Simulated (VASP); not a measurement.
# NiGe3O4 (I-4m2) in VASP: single point with PBE

Aim: the single point of NiGe3O4 with PBE.

Program: VASP 6.6.1. These are calculated values, not measurements. Logs are shortened: lines on timing, memory, paths and dates and some standing lists are left out, and cuts for length are marked.

### Step 1. The cell of the first run

The structure is tetragonal, space group I-4m2 (No. 119). Conventional cell: a = 6.092 Å, b = 6.092 Å, c = 9.686 Å, α = 90.00°, β = 90.00°, γ = 90.00°. Within 2.9 Å of Ni (site symmetry -4m2) lie 2 Ge at 2.21 Å. Within 2.5 Å of Ge (site symmetry 2mm) lie 2 O at 1.85 Å and 1 Ni at 2.21 Å. Within 2.4 Å of Ge (site symmetry -4m2) lie 4 O at 1.81 Å. O (site symmetry m) has 2 Ge at 1.81 to 1.85 Å within 2.4 Å.

The cell was generated, and may not be a known phase.

### Step 2. Single point, PBE

File INCAR:

```
  PREC = Accurate
  ENCUT = 520
  EDIFF = 1E-6
  ISMEAR = 0
  SIGMA = 0.02
  LREAL = F
  LASPH = T
  NELM = 60
  ALGO = Normal
  ISIF = 2
  LWAVE = F
  LCHARG = F
  GGA = PE
  NBANDS = 48
```

File KPOINTS:

```
regular mesh
0
Gamma
  8 8 8
```

File POSCAR:

```
NiGe3O4
1.0
   -3.0459669074      3.0459669074      4.8430409450
    3.0459669074     -3.0459669074      4.8430409450
    3.0459669074      3.0459669074     -4.8430409450
Ni Ge O
1 3 4
Direct
    0.2500000000      0.7500000000      0.5000000000
    0.0223338273      0.5223338273      0.5000000000
    0.4776661727      0.9776661727      0.5000000000
    0.7500000000      0.2500000000      0.5000000000
    0.6169315164      0.3247157163      0.7077841999
    0.6169315164      0.9091473165      0.2922158001
    0.6752842837      0.3830684836      0.2922158001
    0.0908526835      0.3830684836      0.7077841999
```

Potentials or basis: VASP PAW PBE potentials, release 64 (Ni, Ge_d, O).

On the command line:

```bash
cat potpaw_PBE.64/Ni/POTCAR potpaw_PBE.64/Ge_d/POTCAR potpaw_PBE.64/O/POTCAR > POTCAR
mpirun -np 1 vasp_std > vasp.out
```

OUTCAR:

```text
PREC = Accurate
   ENCUT = 520
   EDIFF = 1E-6
   ISMEAR = 0
   LREAL = F
   LASPH = T
   NELM = 60
   ISIF = 2
   GGA = PE

 ion  position               nearest neighbor table
   1  0.250  0.750  0.500-   2 2.21   3 2.21
   2  0.022  0.522  0.500-   8 1.85   7 1.85   1 2.21   4 2.64
   3  0.478  0.978  0.500-   6 1.85   5 1.85   1 2.21   4 2.64
   4  0.750  0.250  0.500-   5 1.81   7 1.81   6 1.81   8 1.81   2 2.64   3 2.64
   5  0.617  0.325  0.708-   4 1.81   3 1.85
   6  0.617  0.909  0.292-   4 1.81   3 1.85
   7  0.675  0.383  0.292-   4 1.81   2 1.85
   8  0.091  0.383  0.708-   4 1.81   2 1.85

  LATTYP: Found a body centered tetragonal cell.
 ALAT       =     6.0919338148
 C/A-ratio  =     1.5899847543

  Lattice vectors:

 A1 = (  -3.0459669074,   3.0459669074,   4.8430409450)
 A2 = (   3.0459669074,  -3.0459669074,   4.8430409450)
 A3 = (   3.0459669074,   3.0459669074,  -4.8430409450)

Analysis of symmetry for initial positions (statically):
=====================================================================
 Subroutine PRICEL returns:
 Original cell was already a primitive cell.

 Routine SETGRP: Setting up the symmetry group for a
 body centered tetragonal supercell.

 Subroutine GETGRP returns: Found  8 space group operations
 (whereof  8 operations were pure point group operations)
 out of a pool of 16 trial point group operations.

The static configuration has the point symmetry D_2d.

Analysis of symmetry for dynamics (positions and initial velocities):
=====================================================================
 Subroutine PRICEL returns:
 Original cell was already a primitive cell.

 Routine SETGRP: Setting up the symmetry group for a
 body centered tetragonal supercell.

 Subroutine GETGRP returns: Found  8 space group operations
 (whereof  8 operations were pure point group operations)
 out of a pool of 16 trial point group operations.

The dynamic configuration has the point symmetry D_2d.

 Subroutine INISYM returns: Found  8 space group operations
 (whereof  8 operations are pure point group operations),
 and found     1 'primitive' translations

----------------------------------------------------------------------------------------

                                     Primitive cell

  volume of cell :     179.7333
[... 91 lines left out ...]
 SYSTEM =  unknown system
   PREC   = accura    normal or accurate (medium, high low for compatibility)
   ISTART =      0    job   : 0-new  1-cont  2-samecut
   ICHARG =      2    charge: 1-file 2-atom 10-const
   ISPIN  =      1    spin polarized calculation?
   LNONCOLLINEAR =      F non collinear calculations
   LSORBIT =      F    spin-orbit coupling
   LASPH  =      T    aspherical Exc in radial PAW
   ENCUT  =  520.0 eV  38.22 Ry    6.18 a.u.  12.05 12.05 12.05*2*pi/ulx,y,z
   NELM   =     60;   NELMIN=  2; NELMDL= -5     # of ELM steps
   EDIFF  = 0.1E-05   stopping-criterion for ELM
   LREAL  =      F    real-space projection
[... 7 lines left out ...]
   TEBEG  =    0.0;   TEEND  =   0.0 temperature during run
   PSTRESS=    0.0 pullay stress
   NELECT =      76.0000    total number of electrons
   NUPDOWN=      -1.0000    fix difference up-down
   EMIN   =  10.00;   EMAX   =-10.00  energy-range for DOS
   EFERMI =   0.00;   METHOD = LEGACY
   ISMEAR =     0;   SIGMA  =   0.02  broadening in eV -4-tet -1-fermi 0-gaus
   EFERMI_NEDOS =   21; number of points for ismear=-14 and -15
   IALGO  =     38    algorithm
   IMIX   =      4    mixing-type and parameters
     AMIX     =   0.40;   BMIX     =  1.00
     AMIX_MAG =   1.60;   BMIX_MAG =  1.00
  volume/ion in A,a.u.               =      22.47       151.61
  Fermi-wavevector in a.u.,A,eV,Ry     =   1.228768  2.322035 20.543037  1.509871
  Thomas-Fermi vector in A             =   2.363681
   LORBIT       =      0    0 simple, 1 ext, 2 COOP (PROOUT), +10 PAW based schemes
   GGA     = PE    functional components
   LHFCALC =     F    Hartree Fock is set to
   AEXX    =    0.0000 exact exchange contribution
   IVDW    =     0    specifies the selected vdW correction
   LEPSILON=     F    determine dielectric tensor
   LRPA    =     F    only Hartree local field effects (RPA)
 non-spin polarized calculation
 Gauss-broadening in eV      SIGMA  =   0.02
  energy-cutoff  :      520.00
  volume of cell :      179.73
 maximum number of plane-waves:      4882
   NGX = 25   NGY = 25   NGZ = 25

 number of electron      76.0000025 magnetization

 Free energy of the ion-electron system (eV)
  ---------------------------------------------------
  ext. energy  EPLUGINS =         0.00000000
  ---------------------------------------------------
  free energy    TOTEN  =       -44.52175920 eV

  energy without entropy =      -44.52175920  energy(sigma->0) =      -44.52175920

 E-fermi :   1.5869     XC(G=0):  -7.7733

 val. band max:        1.4508643122   @ k =   0.0000   0.0000   0.0000
 cond. band min:       2.0264326582   @ k =  -0.2500   0.2500   0.2500
 fundamental gap:      0.5755683460
 Fermi energy:         1.5869319832

 k-point     1 :       0.0000    0.0000    0.0000
  band No.  band energies     occupation
      1     -24.5920      2.00000
      2     -24.5920      2.00000
      3     -24.5126      2.00000
      4     -24.4775      2.00000
      5     -24.3872      2.00000
      6     -24.0916      2.00000
[... 1213 lines left out ...]
     47       7.2641      0.00000
     48       7.8214      0.00000

 [... further k-points ...]
[... 5 lines left out ...]
  --------------------------------------------------------------------------------------
  -------------------------------------------------------------------------------------
  Total        0.0740995      0.0740995      0.4142308      0.0000000      0.0000000      0.0000000
  in kB        0.6605376      0.6605376      3.6925340      0.0000000      0.0000000      0.0000000
  external PRESSURE =       1.6712030 kB  Pullay stress =       0.0000000 kB

 VOLUME and BASIS-vectors are now :
 -----------------------------------------------------------------------------
  energy-cutoff  :      520.00
  volume of cell :      179.73
      direct lattice vectors                 reciprocal lattice vectors
    -3.045966907  3.045966907  4.843040945     0.000000000  0.164151488  0.103240919
     3.045966907 -3.045966907  4.843040945     0.164151488  0.000000000  0.103240919
     3.045966907  3.045966907 -4.843040945     0.164151488  0.164151488  0.000000000

 POSITION                                       TOTAL-FORCE (eV/Angst)
 -----------------------------------------------------------------------------------
      3.04597      0.00000      2.42152         0.000000     -0.000000      0.000000
      3.04597      0.00000      0.21633         0.000000     -0.000000      0.035722
      3.04597      0.00000      4.62671         0.000000     -0.000000     -0.035722
      0.00000      3.04597      2.42152         0.000000     -0.000000     -0.000000
      1.26581      3.04597      1.13261         0.037756     -0.000000      0.007657
      1.78016      0.00000      5.97565        -0.037756     -0.000000      0.007657
      0.00000      1.78016      3.71043         0.000000     -0.037756     -0.007657
      3.04597      1.26581     -1.13261         0.000000      0.037756     -0.007657
 -----------------------------------------------------------------------------------
    total drift:                                0.000000     -0.000000      0.000000

  FREE ENERGIE OF THE ION-ELECTRON SYSTEM (eV)
  ---------------------------------------------------
  free  energy   TOTEN  =       -44.5217592050 eV

  energy  without entropy=      -44.5217592050  energy(sigma->0) =      -44.52175920
```

It took 12 min on 1 thread of Intel Xeon 8259CL, shared host; peak memory 0.6 GiB.

Results:

| Quantity | Value |
| --- | --- |
| Free energy | -44.5218 eV |
| Pressure | 0.2 GPa |
| Largest force | 0.039 eV/Å |
| Band gap on the k mesh | 0.58 eV (least direct gap 0.59 eV) |

Forces in eV/Å, atoms in the order of the input:
```
Ni   0.000  0.000  0.000
Ge   0.000  0.000  0.036
Ge   0.000  0.000 -0.036
Ge   0.000  0.000  0.000
O    0.038  0.000  0.008
O   -0.038  0.000  0.008
O    0.000 -0.038 -0.008
O    0.000  0.038 -0.008
```

Caveat: the run has no spin polarisation.
